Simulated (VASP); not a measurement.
# PbSe (F-43m) in VASP: settings compared

PbSe is run at these levels: PBE, r2SCAN; tasks: single point.

All numbers are computed with VASP 6.6.1; they aren't measurements. Logs are shortened: lines on timing, memory, paths and dates and some standing lists are left out, and cuts for length are marked.

## Step 1: The cell of the first run

Symmetry: F-43m, No. 216, cubic system. Conventional cell: a = 7.061 Å, b = 7.061 Å, c = 7.061 Å, α = 90.00°, β = 90.00°, γ = 90.00°. Pb (site symmetry -43m) has 4 Se at 3.06 Å within 4.0 Å. Within 4.0 Å of Se (site symmetry -43m) lie 4 Pb at 3.06 Å.

## Step 2: Single point, PBE (strain +3.1%)

File INCAR:

```
ALGO = Normal
EDIFF = 1E-6
ENCUT = 500
GGA = PE
GGA_COMPAT = False
ISIF = 2
ISMEAR = -1
LASPH = True
LCHARG = False
LREAL = False
LWAVE = False
NBANDS = 17
NELM = 120
PREC = Accurate
SIGMA = 0.02
```

File KPOINTS:

```
k-points
0
Gamma
  6 6 6
```

File POSCAR:

```
PbSe
1.0
    0.0000000000      3.5306927491      3.5306927491
    3.5306927491      0.0000000000      3.5306927491
    3.5306927491      3.5306927491      0.0000000000
Pb Se
1 1
Direct
    0.0000000000      0.0000000000      0.0000000000
    0.2500000000      0.2500000000      0.2500000000
```

Potentials or basis: VASP PAW PBE potentials, release 64 (Pb_d, Se).

On the command line:

```
> cat potpaw_PBE.64/Pb_d/POTCAR potpaw_PBE.64/Se/POTCAR > POTCAR
> mpirun -np 1 vasp_std > vasp.out
```

OUTCAR:

```text
EDIFF = 1E-6
   ENCUT = 500
   GGA = PE
   ISIF = 2
   ISMEAR = -1
   LASPH = True
   LREAL = False
   NELM = 120
   PREC = Accurate

 ion  position               nearest neighbor table
   1  0.000  0.000  0.000-   2 3.06   2 3.06   2 3.06   2 3.06
   2  0.250  0.250  0.250-   1 3.06   1 3.06   1 3.06   1 3.06

  LATTYP: Found a face centered cubic cell.
 ALAT       =     7.0613854982

  Lattice vectors:

 A1 = (   0.0000000000,   3.5306927491,   3.5306927491)
 A2 = (   3.5306927491,   0.0000000000,   3.5306927491)
 A3 = (   3.5306927491,   3.5306927491,   0.0000000000)

Analysis of symmetry for initial positions (statically):
=====================================================================
 Subroutine PRICEL returns:
 Original cell was already a primitive cell.

 Routine SETGRP: Setting up the symmetry group for a
 face centered cubic supercell.

 Subroutine GETGRP returns: Found 24 space group operations
 (whereof 24 operations were pure point group operations)
 out of a pool of 48 trial point group operations.

The static configuration has the point symmetry T_d .

Analysis of symmetry for dynamics (positions and initial velocities):
=====================================================================
 Subroutine PRICEL returns:
 Original cell was already a primitive cell.

 Routine SETGRP: Setting up the symmetry group for a
 face centered cubic supercell.

 Subroutine GETGRP returns: Found 24 space group operations
 (whereof 24 operations were pure point group operations)
 out of a pool of 48 trial point group operations.

The dynamic configuration has the point symmetry T_d .

 Subroutine INISYM returns: Found 24 space group operations
 (whereof 24 operations are pure point group operations),
 and found     1 'primitive' translations

----------------------------------------------------------------------------------------

                                     Primitive cell

  volume of cell :      88.0258

  direct lattice vectors                    reciprocal lattice vectors
     0.000000000  3.530692749  3.530692749    -0.141615268  0.141615268  0.141615268
     3.530692749  0.000000000  3.530692749     0.141615268 -0.141615268  0.141615268
     3.530692749  3.530692749  0.000000000     0.141615268  0.141615268 -0.141615268

  length of vectors
     4.993153570  4.993153570  4.993153570     0.245284839  0.245284839  0.245284839

  position of ions in fractional coordinates (direct lattice)
     0.000000000  0.000000000  0.000000000
     0.250000000  0.250000000  0.250000000

  ion indices of the primitive-cell ions
   primitive index   ion index
                 1           1
                 2           2

----------------------------------------------------------------------------------------

 KPOINTS: k-points

Automatic generation of k-mesh.
 Grid dimensions read from file:
 generate k-points for:    6    6    6

 Generating k-lattice:

  Cartesian coordinates                     Fractional coordinates (reciprocal lattice)
    -0.023602545  0.023602545  0.023602545     0.166666667  0.000000000  0.000000000
     0.023602545 -0.023602545  0.023602545     0.000000000  0.166666667  0.000000000
     0.023602545  0.023602545 -0.023602545     0.000000000  0.000000000  0.166666667

  Length of vectors
     0.040880807  0.040880807  0.040880807

  Shift w.r.t. Gamma in fractional coordinates (k-lattice)
     0.000000000  0.000000000  0.000000000

 Subroutine IBZKPT returns following result:
 ===========================================

 Found     16 irreducible k-points:

 Following reciprocal coordinates:
            Coordinates               Weight
  0.000000  0.000000  0.000000      1.000000
  0.166667  0.000000  0.000000      8.000000
  0.333333  0.000000  0.000000      8.000000
  0.500000  0.000000  0.000000      4.000000
  0.166667  0.166667  0.000000      6.000000
  0.333333  0.166667  0.000000     24.000000
[... 8 lines left out ...]
 -0.333333  0.333333  0.166667     24.000000
 -0.333333  0.500000  0.166667     12.000000
   k-points           NKPTS =     16   k-points in BZ     NKDIM =     16   number of bands    NBANDS=     17
   number of dos      NEDOS =    301   number of ions     NIONS =      2
   total plane-waves  NPLWV =  46656
   dimension x,y,z NGX =    36 NGY =   36 NGZ =   36
   dimension x,y,z NGXF=    72 NGYF=   72 NGZF=   72
   ions per type =               1   1
   NGX,Y,Z   is equivalent  to a cutoff of  11.99, 11.99, 11.99 a.u.
   NGXF,Y,Z  is equivalent  to a cutoff of  23.97, 23.97, 23.97 a.u.
 SYSTEM =  unknown system
   PREC   = accura    normal or accurate (medium, high low for compatibility)
   ISTART =      0    job   : 0-new  1-cont  2-samecut
   ICHARG =      2    charge: 1-file 2-atom 10-const
   ISPIN  =      1    spin polarized calculation?
   LNONCOLLINEAR =      F non collinear calculations
   LSORBIT =      F    spin-orbit coupling
   LASPH  =      T    aspherical Exc in radial PAW
   ENCUT  =  500.0 eV  36.75 Ry    6.06 a.u.   9.10  9.10  9.10*2*pi/ulx,y,z
   NELM   =    120;   NELMIN=  2; NELMDL= -5     # of ELM steps
   EDIFF  = 0.1E-05   stopping-criterion for ELM
   LREAL  =      F    real-space projection
   EDIFFG = 0.1E-04   stopping-criterion for IOM
   NSW    =      0    number of steps for IOM
   IBRION =     -1    ionic relax: 0-MD 1-quasi-New 2-CG
   NFREE  =      0    steps in history (QN), initial steepest desc. (CG)
   ISIF   =      2    stress and relaxation
   ISYM   =      2    0-nonsym 1-usesym 2-fastsym
   POTIM  = 0.5000    time-step for ionic-motion
   TEBEG  =    0.0;   TEEND  =   0.0 temperature during run
   PSTRESS=    0.0 pullay stress
   NELECT =      20.0000    total number of electrons
   NUPDOWN=      -1.0000    fix difference up-down
   EMIN   =  10.00;   EMAX   =-10.00  energy-range for DOS
   EFERMI =   0.00;   METHOD = LEGACY
   ISMEAR =    -1;   SIGMA  =   0.02  broadening in eV -4-tet -1-fermi 0-gaus
   EFERMI_NEDOS =   21; number of points for ismear=-14 and -15
   IALGO  =     38    algorithm
   IMIX   =      4    mixing-type and parameters
     AMIX     =   0.40;   BMIX     =  1.00
     AMIX_MAG =   1.60;   BMIX_MAG =  1.00
  volume/ion in A,a.u.               =      44.01       297.01
  Fermi-wavevector in a.u.,A,eV,Ry     =   0.998960  1.887761 13.577549  0.997922
  Thomas-Fermi vector in A             =   2.131219
   LORBIT       =      0    0 simple, 1 ext, 2 COOP (PROOUT), +10 PAW based schemes
   GGA     = PE    functional components
   LHFCALC =     F    Hartree Fock is set to
   AEXX    =    0.0000 exact exchange contribution
   IVDW    =     0    specifies the selected vdW correction
   LEPSILON=     F    determine dielectric tensor
   LRPA    =     F    only Hartree local field effects (RPA)
 non-spin polarized calculation
  energy-cutoff  :      500.00
  volume of cell :       88.03
 maximum number of plane-waves:      2252
   NGX = 19   NGY = 19   NGZ = 19

 number of electron      20.0000003 magnetization

 Free energy of the ion-electron system (eV)
  ---------------------------------------------------
  ext. energy  EPLUGINS =         0.00000000
  ---------------------------------------------------
  free energy    TOTEN  =        -7.80376051 eV

  energy without entropy =       -7.80376051  energy(sigma->0) =       -7.80376051

 E-fermi :   1.9337     XC(G=0):  -7.3599

 val. band max:        1.4705106802   @ k =  -0.3333   0.5000   0.1667
 cond. band min:       2.3861017339   @ k =   0.5000   0.5000   0.0000
 fundamental gap:      0.9155910537
 Fermi energy:         1.9336583456

 k-point     1 :       0.0000    0.0000    0.0000
  band No.  band energies     occupation
      1     -15.1850      2.00000
      2     -15.1850      2.00000
      3     -15.1850      2.00000
      4     -15.1674      2.00000
      5     -15.1674      2.00000
      6     -10.6963      2.00000
[... 9 lines left out ...]
     16       9.7661      0.00000
     17      10.5711      0.00000

 k-point     2 :       0.1667    0.0000    0.0000
  band No.  band energies     occupation
      1     -15.1887      2.00000
      2     -15.1835      2.00000
      3     -15.1835      2.00000
      4     -15.1672      2.00000
      5     -15.1672      2.00000
      6     -10.5939      2.00000
[... 9 lines left out ...]
     16       9.1206      0.00000
     17       9.9978      0.00000

 k-point     3 :       0.3333    0.0000    0.0000
  band No.  band energies     occupation
      1     -15.1959      2.00000
      2     -15.1812      2.00000
      3     -15.1812      2.00000
      4     -15.1663      2.00000
      5     -15.1663      2.00000
      6     -10.3636      2.00000
[... 9 lines left out ...]
     16       9.1790      0.00000
     17      10.1179      0.00000

 k-point     4 :       0.5000    0.0000    0.0000
  band No.  band energies     occupation
      1     -15.1996      2.00000
      2     -15.1804      2.00000
      3     -15.1804      2.00000
      4     -15.1655      2.00000
      5     -15.1655      2.00000
      6     -10.2315      2.00000
[... 9 lines left out ...]
     16       9.8277      0.00000
     17       9.8277      0.00000
[... 183 lines left out ...]
      1     -15.2027      2.00000
      2     -15.1785      2.00000
      3     -15.1763      2.00000
      4     -15.1686      2.00000
      5     -15.1651      2.00000
      6     -10.1945      2.00000
[... 9 lines left out ...]
     16      10.1749      0.00000
     17      11.0850      0.00000

 k-point    15 :      -0.3333    0.3333    0.1667
  band No.  band energies     occupation
      1     -15.2043      2.00000
      2     -15.1786      2.00000
      3     -15.1750      2.00000
      4     -15.1680      2.00000
      5     -15.1655      2.00000
      6     -10.0990      2.00000
[... 9 lines left out ...]
     16      10.0022      0.00000
     17      11.0984      0.00000

 k-point    16 :      -0.3333    0.5000    0.1667
  band No.  band energies     occupation
      1     -15.2075      2.00000
      2     -15.1766      2.00000
      3     -15.1732      2.00000
      4     -15.1694      2.00000
      5     -15.1647      2.00000
      6     -10.0517      2.00000
[... 9 lines left out ...]
     16      10.8155      0.00000
     17      10.8187      0.00000

------------------------ aborting loop because EDIFF is reached ----------------------------------------

  FORCE on cell =-STRESS in cart. coord.  units (eV):
  Direction    XX          YY          ZZ          XY          YZ          ZX
  --------------------------------------------------------------------------------------
  -------------------------------------------------------------------------------------
  Total       -1.0151664     -1.0151664     -1.0151664      0.0000000      0.0000000      0.0000000
  in kB      -18.4772810    -18.4772810    -18.4772810      0.0000000      0.0000000      0.0000000
  external PRESSURE =     -18.4772810 kB  Pullay stress =       0.0000000 kB

 VOLUME and BASIS-vectors are now :
 -----------------------------------------------------------------------------
  energy-cutoff  :      500.00
  volume of cell :       88.03
      direct lattice vectors                 reciprocal lattice vectors
     0.000000000  3.530692749  3.530692749    -0.141615268  0.141615268  0.141615268
     3.530692749  0.000000000  3.530692749     0.141615268 -0.141615268  0.141615268
     3.530692749  3.530692749  0.000000000     0.141615268  0.141615268 -0.141615268

 POSITION                                       TOTAL-FORCE (eV/Angst)
 -----------------------------------------------------------------------------------
      0.00000      0.00000      0.00000         0.000000      0.000000      0.000000
      1.76535      1.76535      1.76535        -0.000000     -0.000000     -0.000000
 -----------------------------------------------------------------------------------
    total drift:                                0.000000      0.000000      0.000000

  FREE ENERGIE OF THE ION-ELECTRON SYSTEM (eV)
  ---------------------------------------------------
  free  energy   TOTEN  =        -7.8037605084 eV

  energy  without entropy=       -7.8037605084  energy(sigma->0) =       -7.80376051
```

It took 41 s on 1 thread of Intel Xeon 8259CL, shared host; peak memory 0.21 GiB.

What came out:

```
Free energy            : -7.8038 eV
Pressure               : -1.8 GPa
Band gap on the k mesh : 0.92 eV (least direct gap 1.24 eV)
```

Caveat: the cell differs from its parent crystal (strain +3.1%); the structure was generated, so it needn't be the stable form of PbSe; spin-orbit coupling is left out, which moves the levels of the heavy elements. A k mesh can miss the band edges.

## Step 3: Single point, r2SCAN (strain +3.1%)

POSCAR is that of step 2.

File INCAR.step1:

```
PREC = Accurate ; ENCUT = 550
ISMEAR = 0 ; SIGMA = 0.01
LREAL = F ; LASPH = T
NELM = 120 ; NBANDS = 17
GGA = PE ; ALGO = Normal
EDIFF = 1E-5 ; LWAVE = T
LCHARG = F ; GGA_COMPAT = F
```

File INCAR.step2:

```
PREC = Accurate ; ENCUT = 550
EDIFF = 1E-6 ; ISMEAR = 0
SIGMA = 0.01 ; LREAL = F
LASPH = T ; NELM = 120
ALGO = Normal ; ISIF = 2
LWAVE = F ; LCHARG = F
METAGGA = R2SCAN ; LMIXTAU = T
NBANDS = 17 ; ISTART = 1
GGA_COMPAT = F
```

File KPOINTS:

```
regular mesh
0
Gamma
  6 6 6
```

Potentials or basis: VASP PAW PBE potentials, release 64 (Pb_d, Se).

On the command line:

```
> cat potpaw_PBE.64/Pb_d/POTCAR potpaw_PBE.64/Se/POTCAR > POTCAR
> cp INCAR.step1 INCAR
> mpirun -np 1 vasp_std > vasp.out
> cp INCAR.step2 INCAR
> mpirun -np 1 vasp_std > vasp.out
```

Wall time 3.1 min (1 thread of Intel Xeon 8259CL, shared host); peak memory 0.27 GiB.

The run converged. Its results:

* Free energy: -71.3818 eV
* Pressure: -2.6 GPa
* Band gap on the k mesh: 1.11 eV (least direct gap 1.44 eV)

Levels at points of the mesh, in eV from the valence-band top:
| k point | band 7 | band 8 | band 9 | band 10 | band 11 | band 12 | band 13 | band 14 |
| --- | --- | --- | --- | --- | --- | --- | --- | --- |
| (0.00, 0.00, 0.00) | -6.54 | -1.33 | -1.33 | -1.33 | 2.52 | 2.52 | 2.52 | 4.94 |
| (0.50, 0.00, 0.00) | -7.77 | -1.80 | -1.80 | -1.69 | 3.23 | 3.23 | 3.78 | 6.83 |
| (0.50, 0.50, 0.00) | -8.09 | -2.42 | -2.42 | -0.34 | 1.11 | 4.97 | 4.97 | 6.33 |

Caveat: the cell differs from its parent crystal (strain +3.1%); the structure was generated, so it needn't be the stable form of PbSe; the PAW data sets were made with another functional, which shifts forces and pressure a little; spin-orbit coupling is left out, which moves the levels of the heavy elements.
